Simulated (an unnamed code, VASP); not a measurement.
**Cs in VASP and in the unnamed code**

Contents of INCAR:

```
SYSTEM = Cs
  AGGAC = 1.0
  AGGAX = 1.0
  ALDAC = 0.0
  ALDAX = 1.0
  ALGO = Normal
  EDIFF = 1E-7
  ENCUT = 520
  GGA = B5
  ISIF = 2
  ISMEAR = -1
  LASPH = .TRUE.
  LCHARG = .TRUE.
  LELF = .TRUE.
  LREAL = .FALSE.
  LVHAR = .TRUE.
  LWAVE = .FALSE.
  NBANDS = 20
  NELM = 60
  PREC = Accurate
  SIGMA = 0.1
```

KPOINTS

```
k-points
0
G
  5 5 7
  0 0 0
```

File POSCAR:

```
Cs
1.0
    9.3276955540      0.0000000000      0.0000000000
   -4.6638477770      8.0780213085      0.0000000000
    0.0000000000      0.0000000000      5.6221391111
Cs
3
Direct
    1.0000000000      1.0000000000      0.0000000000
    0.3333333333      0.6666666667      0.5000000000
    0.6666666667      0.3333333333      0.5000000000
```

Input for the unnamed code:

```yaml
crystal:
  lattice:
    - [9.327695554, 0.0, 0.0]
    - [-4.663847777, 8.0780213085, 0.0]
    - [0.0, 0.0, 5.6221391111]
  atoms:
    - { symbol: Cs, position: [1.0, 1.0, 0.0] }
    - { symbol: Cs, position: [0.3333333333, 0.6666666667, 0.5] }
    - { symbol: Cs, position: [0.6666666667, 0.3333333333, 0.5] }
hamiltonian:
  xc: blyp
  pseudopotentials:
    kind: paw
    paw:
      Cs: "pseudopotentials/Cs.paw"
basis:
  ecutwfc: 420
  fft_grid_basis: typed
kpoints:
  mp_grid: { grid: [5, 5, 7], shift: [0, 0, 0] }
magnetization:
  spin_polarized: false
scf:
  occupations: { method: fermi_dirac, width: 0.1 }
  lower_state_search: "off"
output:
  stress: true
```

Alike in both runs: task single point; functional BLYP; k mesh 5 × 5 × 7; occupations fermi-dirac, width 0.1 eV; no spin polarisation.

```csv
,VASP,unnamed code
version,VASP 6.6.1,unnamed code
potentials or method,"VASP PAW PBE potentials, release 64 (Cs_sv)","plane waves (420 eV) with PAW, scalar-relativistic"
plane-wave cutoff (eV),520,420
valence electrons in the cell,27,27
```

```csv
,VASP,unnamed code,unnamed code less VASP
pressure (GPa),-0.1,-0.1,0.00
```

VASP's potentials were made for PBE, not for BLYP.

Neither program's run includes spin-orbit coupling.
